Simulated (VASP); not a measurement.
# FeAu (R-3m) in VASP: single point with PBE

Aim: the single point of FeAu with PBE.

Everything below comes from runs of VASP 6.6.1. Logs are shortened: lines on timing, memory, paths and dates and some standing lists are left out, and cuts for length are marked.

### Step 1. The cell of the first run

It takes space group R-3m (No. 166, trigonal). Conventional cell: a = 2.823 Å, b = 2.823 Å, c = 13.408 Å, α = 90.00°, β = 90.00°, γ = 120.00°. Fe (site symmetry -3m) has 6 Au at 2.77 Å and 6 Fe at 2.82 Å within 3.6 Å. Within 3.6 Å of Au (site symmetry -3m) lie 6 Fe at 2.77 Å and 6 Au at 2.82 Å.

### Step 2. Single point, PBE

File INCAR:

```
SYSTEM = FeAu
  ALGO = Normal
  EDIFF = 1E-6
  ENCUT = 600
  GGA = PE
  GGA_COMPAT = .FALSE.
  ISIF = 2
  ISMEAR = 0
  LASPH = .TRUE.
  LCHARG = .FALSE.
  LREAL = .FALSE.
  LWAVE = .FALSE.
  NBANDS = 16
  NELM = 120
  PREC = Accurate
  SIGMA = 0.1
```

File KPOINTS:

```
k-points
0
G
  6 6 6
  0 0 0
```

File POSCAR:

```
FeAu
1.0
    1.4117478522      0.8150730025      4.4694532999
   -1.4117478522      0.8150730025      4.4694532999
    0.0000000000     -1.6301460050      4.4694532999
Fe Au
1 1
Direct
    0.5000000000      0.5000000000      0.5000000000
    0.0000000000      0.0000000000      0.0000000000
```

Potentials or basis: VASP PAW PBE potentials, release 64 (Fe, Au).

Command:

```bash
> cat potpaw_PBE.64/Fe/POTCAR potpaw_PBE.64/Au/POTCAR > POTCAR
> mpirun -np 1 vasp_std > vasp.out
```

OUTCAR:

```text
SYSTEM = FeAu
   EDIFF = 1E-6
   ENCUT = 600
   GGA = PE
   ISIF = 2
   ISMEAR = 0
   LASPH = .TRUE.
   LREAL = .FALSE.
   NELM = 120
   PREC = Accurate

 ion  position               nearest neighbor table
   1  0.500  0.500  0.500-   2 2.77   2 2.77   2 2.77   2 2.77   2 2.77   2 2.77
   2  0.000  0.000  0.000-   1 2.77   1 2.77   1 2.77   1 2.77   1 2.77   1 2.77

  LATTYP: Found a trigonal (rhomboedric) cell.
 ALAT       =     4.7574561267
 COS(alpha) =     0.8238856747

  Lattice vectors:

 A1 = (   1.4117478522,   0.8150730025,   4.4694532999)
 A2 = (  -1.4117478522,   0.8150730025,   4.4694532999)
 A3 = (   0.0000000000,  -1.6301460050,   4.4694532999)

Analysis of symmetry for initial positions (statically):
=====================================================================
 Subroutine PRICEL returns:
 Original cell was already a primitive cell.

 Routine SETGRP: Setting up the symmetry group for a
 trigonal (rhombohedral) supercell.

 Subroutine GETGRP returns: Found 12 space group operations
 (whereof 12 operations were pure point group operations)
 out of a pool of 12 trial point group operations.

The static configuration has the point symmetry D_3d.

Analysis of symmetry for dynamics (positions and initial velocities):
=====================================================================
 Subroutine PRICEL returns:
 Original cell was already a primitive cell.

 Routine SETGRP: Setting up the symmetry group for a
 trigonal (rhombohedral) supercell.

 Subroutine GETGRP returns: Found 12 space group operations
 (whereof 12 operations were pure point group operations)
 out of a pool of 12 trial point group operations.

The dynamic configuration has the point symmetry D_3d.

 Subroutine INISYM returns: Found 12 space group operations
 (whereof 12 operations are pure point group operations),
 and found     1 'primitive' translations

----------------------------------------------------------------------------------------

                                     Primitive cell

  volume of cell :      30.8574

  direct lattice vectors                    reciprocal lattice vectors
[... 81 lines left out ...]
   ISPIN  =      1    spin polarized calculation?
   LNONCOLLINEAR =      F non collinear calculations
   LSORBIT =      F    spin-orbit coupling
   LASPH  =      T    aspherical Exc in radial PAW
   ENCUT  =  600.0 eV  44.10 Ry    6.64 a.u.   9.50  9.50  9.50*2*pi/ulx,y,z
   NELM   =    120;   NELMIN=  2; NELMDL= -5     # of ELM steps
   EDIFF  = 0.1E-05   stopping-criterion for ELM
   LREAL  =      F    real-space projection
   EDIFFG = 0.1E-04   stopping-criterion for IOM
   NSW    =      0    number of steps for IOM
   IBRION =     -1    ionic relax: 0-MD 1-quasi-New 2-CG
   NFREE  =      0    steps in history (QN), initial steepest desc. (CG)
   ISIF   =      2    stress and relaxation
   ISYM   =      2    0-nonsym 1-usesym 2-fastsym
   POTIM  = 0.5000    time-step for ionic-motion
   TEBEG  =    0.0;   TEEND  =   0.0 temperature during run
   PSTRESS=    0.0 pullay stress
   NELECT =      19.0000    total number of electrons
   NUPDOWN=      -1.0000    fix difference up-down
   EMIN   =  10.00;   EMAX   =-10.00  energy-range for DOS
   EFERMI =   0.00;   METHOD = LEGACY
   ISMEAR =     0;   SIGMA  =   0.10  broadening in eV -4-tet -1-fermi 0-gaus
   EFERMI_NEDOS =   21; number of points for ismear=-14 and -15
   IALGO  =     38    algorithm
   IMIX   =      4    mixing-type and parameters
     AMIX     =   0.40;   BMIX     =  1.00
     AMIX_MAG =   1.60;   BMIX_MAG =  1.00
  volume/ion in A,a.u.               =      15.43       104.12
  Fermi-wavevector in a.u.,A,eV,Ry     =   1.392749  2.631914 26.391907  1.939750
  Thomas-Fermi vector in A             =   2.516462
   LORBIT       =      0    0 simple, 1 ext, 2 COOP (PROOUT), +10 PAW based schemes
   GGA     = PE    functional components
   LHFCALC =     F    Hartree Fock is set to
   AEXX    =    0.0000 exact exchange contribution
   IVDW    =     0    specifies the selected vdW correction
   LEPSILON=     F    determine dielectric tensor
   LRPA    =     F    only Hartree local field effects (RPA)
 non-spin polarized calculation
 Gauss-broadening in eV      SIGMA  =   0.10
  energy-cutoff  :      600.00
  volume of cell :       30.86
 maximum number of plane-waves:      1055
 NGX is ok and might be reduce to    40

 number of electron      19.0000001 magnetization

 Free energy of the ion-electron system (eV)
  ---------------------------------------------------
  ext. energy  EPLUGINS =         0.00000000
  ---------------------------------------------------
  free energy    TOTEN  =       -10.09035706 eV

  energy without entropy =      -10.06820762  energy(sigma->0) =      -10.07928234

 E-fermi :   6.9712     XC(G=0): -12.4384

 val. band max:        6.9615880197   @ k =  -0.1667   0.3333   0.1667
 cond. band min:       7.0126440096   @ k =   0.3333   0.3333   0.3333
 fundamental gap:      0.0510559899
 Fermi energy:         6.9711665618

 k-point     1 :       0.0000    0.0000    0.0000
  band No.  band energies     occupation
      1      -2.0227      2.00000
      2       0.7896      2.00000
      3       2.4189      2.00000
      4       2.4189      2.00000
      5       3.8073      2.00000
      6       3.8073      2.00000
[... 433 lines left out ...]
      3       2.3938      2.00000
      4       2.8939      2.00000
      5       3.3098      2.00000
      6       5.6519      2.00000
[... 8 lines left out ...]
     15      17.1338      0.00000
     16      20.3330      0.00000

 [... further k-points ...]

------------------------ aborting loop because EDIFF is reached ----------------------------------------

  FORCE on cell =-STRESS in cart. coord.  units (eV):
  Direction    XX          YY          ZZ          XY          YZ          ZX
  --------------------------------------------------------------------------------------
  -------------------------------------------------------------------------------------
  Total       -2.1985677     -2.1985677     -2.2055026     -0.0000000     -0.0000000      0.0000000
  in kB     -114.1539980   -114.1539980   -114.5140719     -0.0000000     -0.0000000      0.0000000
  external PRESSURE =    -114.2740227 kB  Pullay stress =       0.0000000 kB

 VOLUME and BASIS-vectors are now :
 -----------------------------------------------------------------------------
  energy-cutoff  :      600.00
  volume of cell :       30.86
      direct lattice vectors                 reciprocal lattice vectors
     1.411747852  0.815073003  4.469453300     0.354170895  0.204480661  0.074580337
    -1.411747852  0.815073003  4.469453300    -0.354170895  0.204480661  0.074580337
     0.000000000 -1.630146005  4.469453300     0.000000000 -0.408961323  0.074580337

 POSITION                                       TOTAL-FORCE (eV/Angst)
 -----------------------------------------------------------------------------------
      0.00000      0.00000      6.70418        -0.000000     -0.000000      0.000000
      0.00000      0.00000      0.00000         0.000000      0.000000     -0.000000
 -----------------------------------------------------------------------------------
    total drift:                               -0.000000     -0.000000     -0.000000

  FREE ENERGIE OF THE ION-ELECTRON SYSTEM (eV)
  ---------------------------------------------------
  free  energy   TOTEN  =       -10.0903570605 eV

  energy  without entropy=      -10.0682076163  energy(sigma->0) =      -10.07928234
```

OSZICAR:

```text
N       E                     dE             d eps       ncg     rms          rms(c)
DAV:   1     0.110531806285E+03    0.11053E+03   -0.95791E+03  1024   0.143E+03
DAV:   2    -0.814302260755E+01   -0.11867E+03   -0.10813E+03  1032   0.267E+02
DAV:   3    -0.116724848777E+02   -0.35295E+01   -0.34098E+01  1296   0.561E+01
DAV:   4    -0.117068497620E+02   -0.34365E-01   -0.34346E-01  1192   0.468E+00
DAV:   5    -0.117076368545E+02   -0.78709E-03   -0.78708E-03  1344   0.810E-01    0.135E+01
DAV:   6    -0.118659634196E+02   -0.15833E+00   -0.11598E+01  1024   0.562E+01    0.155E+01
DAV:   7    -0.103950271798E+02    0.14709E+01   -0.12736E+01  1272   0.659E+01    0.931E+00
DAV:   8    -0.102032940903E+02    0.19173E+00   -0.32359E-01  1216   0.722E+00    0.520E+00
DAV:   9    -0.100909875958E+02    0.11231E+00   -0.25512E-01  1464   0.816E+00    0.538E-01
DAV:  10    -0.100904681005E+02    0.51950E-03   -0.92740E-03  1408   0.135E+00    0.213E-01
DAV:  11    -0.100903358829E+02    0.13222E-03   -0.58005E-04  1552   0.280E-01    0.105E-01
DAV:  12    -0.100903566568E+02   -0.20774E-04   -0.88389E-05  1224   0.136E-01    0.294E-02
DAV:  13    -0.100903582158E+02   -0.15590E-05   -0.14434E-05  1432   0.578E-02    0.122E-02
DAV:  14    -0.100903571779E+02    0.10379E-05   -0.10139E-06   776   0.167E-02    0.374E-03
DAV:  15    -0.100903570605E+02    0.11746E-06   -0.21226E-07   616   0.407E-03
   1 F= -.10090357E+02 E0= -.10079282E+02  d E =-.221494E-01
```

Run time: 94 s. Hardware: 1 thread of Intel Xeon 8481C, shared host; peak memory 0.25 GiB.

What came out:

- Free energy: -10.0904 eV
- Pressure: -11.4 GPa
- Band gap on the k mesh: zero (an odd number of electrons rules out a gap without spin polarisation)

Caveat: the k points lie up to 0.44 Å⁻¹ apart, too coarse for converged energies and pressures of a metal; spin-orbit coupling is left out, which moves the levels of the heavy elements; the run has no spin polarisation. Spin polarisation is off, so any magnetic state and its effect on volume and gap are missing.

The gap in the log of VASP goes by the Fermi energy; the results here count the filled bands.